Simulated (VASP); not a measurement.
# Ge in VASP: further runs, part 3 of 3

VASP 6.6.1. Earlier steps stand in the parts before.

### 5 Electric field gradients, LDA (equal xy, yz and zx shear strains of -1 %)

The input, INCAR:

```
  ALGO = Normal
  EDIFF = 1E-8
  ENCUT = 410
  GGA = CA
  GGA_COMPAT = False
  ISIF = 2
  ISMEAR = -1
  LASPH = True
  LCHARG = False
  LEFG = True
  LREAL = False
  LWAVE = False
  NBANDS = 21
  NELM = 120
  PREC = Accurate
  SIGMA = 0.05
```

The input, KPOINTS:

```
k-points
0
Gamma
  10 10 10
```

The input, POSCAR:

```
Ge
1.0
   -0.0282877000      2.8146261500      2.8146261500
    2.8146261500     -0.0282877000      2.8146261500
    2.8146261500      2.8146261500     -0.0282877000
Ge
2
Direct
    0.5000000000      0.5000000000      0.5000000000
    0.7500000000      0.7500000000      0.7500000000
```

Potentials or basis: VASP PAW LDA potentials, release 64 (Ge_d).

On the command line:

```
cat potpaw_LDA.64/Ge_d/POTCAR > POTCAR
mpirun -np 1 vasp_std > vasp.out
```

OUTCAR:

```text
EDIFF = 1E-8
   ENCUT = 410
   GGA = CA
   ISIF = 2
   ISMEAR = -1
   LASPH = True
   LREAL = False
   NELM = 120
   PREC = Accurate

 ion  position               nearest neighbor table
   1  0.500  0.500  0.500-   2 2.43   2 2.46   2 2.46   2 2.46
   2  0.750  0.750  0.750-   1 2.43   1 2.46   1 2.46   1 2.46

  LATTYP: Found a trigonal (rhomboedric) cell.
 ALAT       =     3.9805829878
 COS(alpha) =     0.4899250057

  Lattice vectors:

 A1 = (  -0.0282877000,   2.8146261500,   2.8146261500)
 A2 = (   2.8146261500,  -0.0282877000,   2.8146261500)
 A3 = (   2.8146261500,   2.8146261500,  -0.0282877000)

Analysis of symmetry for initial positions (statically):
=====================================================================
 Subroutine PRICEL returns:
 Original cell was already a primitive cell.

 Routine SETGRP: Setting up the symmetry group for a
 trigonal (rhombohedral) supercell.

 Subroutine GETGRP returns: Found 12 space group operations
 (whereof  6 operations were pure point group operations)
 out of a pool of 12 trial point group operations.

The static configuration has the point symmetry C_3v.
 The point group associated with its full space group is D_3d.

Analysis of symmetry for dynamics (positions and initial velocities):
=====================================================================
 Subroutine PRICEL returns:
 Original cell was already a primitive cell.

 Routine SETGRP: Setting up the symmetry group for a
 trigonal (rhombohedral) supercell.

 Subroutine GETGRP returns: Found 12 space group operations
 (whereof  6 operations were pure point group operations)
 out of a pool of 12 trial point group operations.

The dynamic configuration has the point symmetry C_3v.
 The point group associated with its full space group is D_3d.

 Subroutine INISYM returns: Found 12 space group operations
 (whereof  6 operations are pure point group operations),
 and found     1 'primitive' translations

----------------------------------------------------------------------------------------

                                     Primitive cell

  volume of cell :      45.2679

  direct lattice vectors                    reciprocal lattice vectors
    -0.028287700  2.814626150  2.814626150    -0.174987627  0.176764151  0.176764151
     2.814626150 -0.028287700  2.814626150     0.176764151 -0.174987627  0.176764151
     2.814626150  2.814626150 -0.028287700     0.176764151  0.176764151 -0.174987627

  length of vectors
     3.980582988  3.980582988  3.980582988     0.305142261  0.305142261  0.305142261

  position of ions in fractional coordinates (direct lattice)
     0.500000000  0.500000000  0.500000000
     0.750000000  0.750000000  0.750000000

  ion indices of the primitive-cell ions
   primitive index   ion index
                 1           1
                 2           2

----------------------------------------------------------------------------------------

 KPOINTS: k-points

Automatic generation of k-mesh.
 Grid dimensions read from file:
 generate k-points for:   10   10   10
[... 71 lines left out ...]
   ISYM   =      2    0-nonsym 1-usesym 2-fastsym
   POTIM  = 0.5000    time-step for ionic-motion
   TEBEG  =    0.0;   TEEND  =   0.0 temperature during run
   PSTRESS=    0.0 pullay stress
   NELECT =      28.0000    total number of electrons
   NUPDOWN=      -1.0000    fix difference up-down
   EMIN   =  10.00;   EMAX   =-10.00  energy-range for DOS
   EFERMI =   0.00;   METHOD = LEGACY
   ISMEAR =    -1;   SIGMA  =   0.05  broadening in eV -4-tet -1-fermi 0-gaus
   EFERMI_NEDOS =   21; number of points for ismear=-14 and -15
   IALGO  =     38    algorithm
   IMIX   =      4    mixing-type and parameters
     AMIX     =   0.40;   BMIX     =  1.00
     AMIX_MAG =   1.60;   BMIX_MAG =  1.00
  volume/ion in A,a.u.               =      22.63       152.74
  Fermi-wavevector in a.u.,A,eV,Ry     =   1.394860  2.635904 26.471981  1.945636
  Thomas-Fermi vector in A             =   2.518368
   LORBIT       =      0    0 simple, 1 ext, 2 COOP (PROOUT), +10 PAW based schemes
   GGA     = CA    functional components
   LHFCALC =     F    Hartree Fock is set to
   AEXX    =    0.0000 exact exchange contribution
   IVDW    =     0    specifies the selected vdW correction
   LEPSILON=     F    determine dielectric tensor
   LRPA    =     F    only Hartree local field effects (RPA)
 non-spin polarized calculation
  energy-cutoff  :      410.00
  volume of cell :       45.27
 maximum number of plane-waves:       878
 NGX is ok and might be reduce to    28

 number of electron      27.9999983 magnetization

 Free energy of the ion-electron system (eV)
  ---------------------------------------------------
  ext. energy  EPLUGINS =         0.00000000
  ---------------------------------------------------
  free energy    TOTEN  =       -10.38257304 eV

  energy without entropy =      -10.38183225  energy(sigma->0) =      -10.38220264

 E-fermi :   4.6990     XC(G=0): -10.2894

 val. band max:        4.6730877079   @ k =   0.5000   0.5000   0.5000
 cond. band min:       4.7179258987   @ k =   0.0000   0.0000   0.0000
 fundamental gap:      0.0448381908
 Fermi energy:         4.6990329455

 k-point     1 :       0.0000    0.0000    0.0000
  band No.  band energies     occupation
      1     -20.2218      2.00000
      2     -20.2053      2.00000
      3     -20.2053      2.00000
      4     -20.1745      2.00000
      5     -20.1745      2.00000
      6     -19.9693      2.00000
[... 565 lines left out ...]
     20      16.2099      0.00000
     21      16.5486      0.00000

 [... further k-points ...]

------------------------ aborting loop because EDIFF is reached ----------------------------------------

  FORCE on cell =-STRESS in cart. coord.  units (eV):
  Direction    XX          YY          ZZ          XY          YZ          ZX
  --------------------------------------------------------------------------------------
  -------------------------------------------------------------------------------------
  Total       -0.4244577     -0.4244577     -0.4244577      0.2279478      0.2279478      0.2279478
  in kB      -15.0229352    -15.0229352    -15.0229352      8.0678107      8.0678107      8.0678107
  external PRESSURE =     -15.0229352 kB  Pullay stress =       0.0000000 kB

 VOLUME and BASIS-vectors are now :
 -----------------------------------------------------------------------------
  energy-cutoff  :      410.00
  volume of cell :       45.27
      direct lattice vectors                 reciprocal lattice vectors
    -0.028287700  2.814626150  2.814626150    -0.174987627  0.176764151  0.176764151
     2.814626150 -0.028287700  2.814626150     0.176764151 -0.174987627  0.176764151
     2.814626150  2.814626150 -0.028287700     0.176764151  0.176764151 -0.174987627

 POSITION                                       TOTAL-FORCE (eV/Angst)
 -----------------------------------------------------------------------------------
      2.80048      2.80048      2.80048        -0.087743     -0.087743     -0.087743
      4.20072      4.20072      4.20072         0.087743      0.087743      0.087743
 -----------------------------------------------------------------------------------
    total drift:                                0.000000      0.000000      0.000000

  FREE ENERGIE OF THE ION-ELECTRON SYSTEM (eV)
  ---------------------------------------------------
  free  energy   TOTEN  =       -10.3825730371 eV

  energy  without entropy=      -10.3818322453  energy(sigma->0) =      -10.38220264

 Electric field gradients (V/A^2)
---------------------------------------------------------------------
 ion       V_xx      V_yy      V_zz      V_xy      V_xz      V_yz
---------------------------------------------------------------------
   1       0.000     0.000     0.000    -5.042    -5.042    -5.042
   2      -0.000    -0.000     0.000    -5.042    -5.042    -5.042
---------------------------------------------------------------------

 Electric field gradients after diagonalization (V/A^2)
 (convention: |V_zz| > |V_xx| > |V_yy|)
----------------------------------------------------------------------
 ion       V_xx      V_yy      V_zz     asymmetry (V_yy - V_xx)/ V_zz
----------------------------------------------------------------------
   1       5.042     5.042   -10.084       0.000
   2       5.042     5.042   -10.084       0.000
----------------------------------------------------------------------

           NMR quadrupolar parameters

 Cq : quadrupolar parameter    Cq=e*Q*V_zz/h
 eta: asymmetry parameters     (V_yy - V_xx)/ V_zz
 Q  : nuclear electric quadrupole moment in mb (millibarn)
----------------------------------------------------------------------
 ion       Cq(MHz)       eta       Q (mb)
----------------------------------------------------------------------
   1      -0.024       0.000       1.000
   2      -0.024       0.000       1.000
----------------------------------------------------------------------
```

OSZICAR:

```text
N       E                     dE             d eps       ncg     rms          rms(c)
DAV:   1     0.178611231588E+03    0.17861E+03   -0.13045E+04  5510   0.317E+03
DAV:   2     0.148829014138E+02   -0.16373E+03   -0.15894E+03  4912   0.558E+02
DAV:   3    -0.977145217385E+01   -0.24654E+02   -0.24523E+02  5552   0.135E+02
DAV:   4    -0.105440372841E+02   -0.77259E+00   -0.77225E+00  5472   0.282E+01
DAV:   5    -0.105561915538E+02   -0.12154E-01   -0.12154E-01  5612   0.387E+00    0.328E+00
DAV:   6    -0.104401884591E+02    0.11600E+00   -0.35818E-02  5402   0.160E+00    0.188E+00
DAV:   7    -0.103818718355E+02    0.58317E-01   -0.72758E-02  5324   0.197E+00    0.139E-01
DAV:   8    -0.103825328855E+02   -0.66105E-03   -0.55281E-03  5477   0.814E-01    0.487E-02
DAV:   9    -0.103825760058E+02   -0.43120E-04   -0.90157E-05  5686   0.955E-02    0.133E-02
DAV:  10    -0.103825730766E+02    0.29292E-05   -0.92234E-06  6618   0.411E-02    0.423E-03
DAV:  11    -0.103825730438E+02    0.32846E-07   -0.11528E-06  5306   0.800E-03    0.149E-03
DAV:  12    -0.103825730400E+02    0.38044E-08   -0.14626E-07  5906   0.400E-03    0.435E-04
DAV:  13    -0.103825730371E+02    0.28904E-08   -0.11410E-08  4173   0.106E-03
   1 F= -.10382573E+02 E0= -.10382203E+02  d E =-.740792E-03
```

stdout:

```text
POSCAR found type information on POSCAR Ge
 POSCAR found :  1 types and       2 ions
 scaLAPACK will be used
 LDA part: xc-table for (Slater(with rela. corr.)+CA(PZ))
 , standard interpolation
 POSCAR, INCAR and KPOINTS ok, starting setup
 FFT: planning ... GRIDC
 FFT: planning ... GRID_SOFT
 FFT: planning ... GRID
 WAVECAR not read
 entering main loop
ion   1

ion   2
```

It took 87 s on 1 thread of Intel Xeon 8481C, shared host; peak memory 0.18 GiB.

What came out:

- Free energy: -10.3826 eV
- Pressure: -1.5 GPa
- Largest force: 0.152 eV/Å
- Band gap on the k mesh: zero (bands 14 and 15 overlap by 0.04 eV)
- Largest electric field gradient by atom: Ge -10.1 V/Å²

Forces in eV/Å, atoms in the order of the input:
```
Ge  -0.088 -0.088 -0.088
Ge   0.088  0.088  0.088
```

Levels at points of the mesh, in eV from the Fermi level:
| k point | band 10 | band 11 | band 12 | band 13 | band 14 | band 15 | band 16 | band 17 | band 18 | band 19 |
| --- | --- | --- | --- | --- | --- | --- | --- | --- | --- | --- |
| (0.00, 0.00, 0.00) | -24.65 | -12.78 | -0.12 | 0.02 | 0.02 | 0.04 | 2.48 | 2.48 | 2.72 | 6.24 |
| (0.50, 0.00, 0.00) | -24.62 | -10.73 | -7.59 | -1.36 | -1.35 | 0.13 | 3.68 | 3.85 | 7.02 | 10.37 |
| (0.50, 0.50, 0.00) | -24.60 | -8.95 | -8.85 | -3.10 | -3.00 | 0.63 | 0.75 | 9.40 | 9.44 | 11.41 |
| (0.50, 0.50, 0.50) | -24.62 | -10.59 | -7.66 | -1.45 | -1.45 | -0.03 | 3.70 | 3.70 | 6.92 | 10.43 |

Electric field gradients, principal values (V/Å²):
```csv
atom,least,middle,greatest (by size)
1 Ge,5.042,5.042,-10.084
2 Ge,5.042,5.042,-10.084
```

Caveat: the cell differs from its parent crystal (equal xy, yz and zx shear strains of -1 %); semilocal functionals underestimate gaps, and a narrow one can read as zero; without QUAD_EFG the Cq values of the log hold for a quadrupole moment of 1 mb, not for the nuclei.

### 6 The runs side by side

```csv
cell,gap on the mesh (eV),pressure (GPa),largest force (eV/Å)
"a = 4.061, b = 4.061, c = 4.120 Å, angles 59.5, 59.5, 61.0°, 2 atoms",none,-4.9,-
"a = 3.941 Å, angles 62.0°, 2 atoms",none,-1.2,0.51
"a = 3.981 Å, angles 60.7°, 2 atoms",none,-1.5,0.15
```

Alike in all rows: task electric field gradients; level LDA; potentials or basis VASP PAW LDA potentials, release 64 (Ge_d); no spin polarisation; k mesh 10 × 10 × 10; cutoff (eV) 410; smearing fermi-dirac 0.05 eV.

Caveats: semilocal functionals underestimate gaps, and a narrow one can read as zero; the cell stands under tension (at least some runs).

Absolute energies hang on the potentials; compare differences alone.

The gap in the log of VASP goes by the Fermi energy; the results here count the filled bands.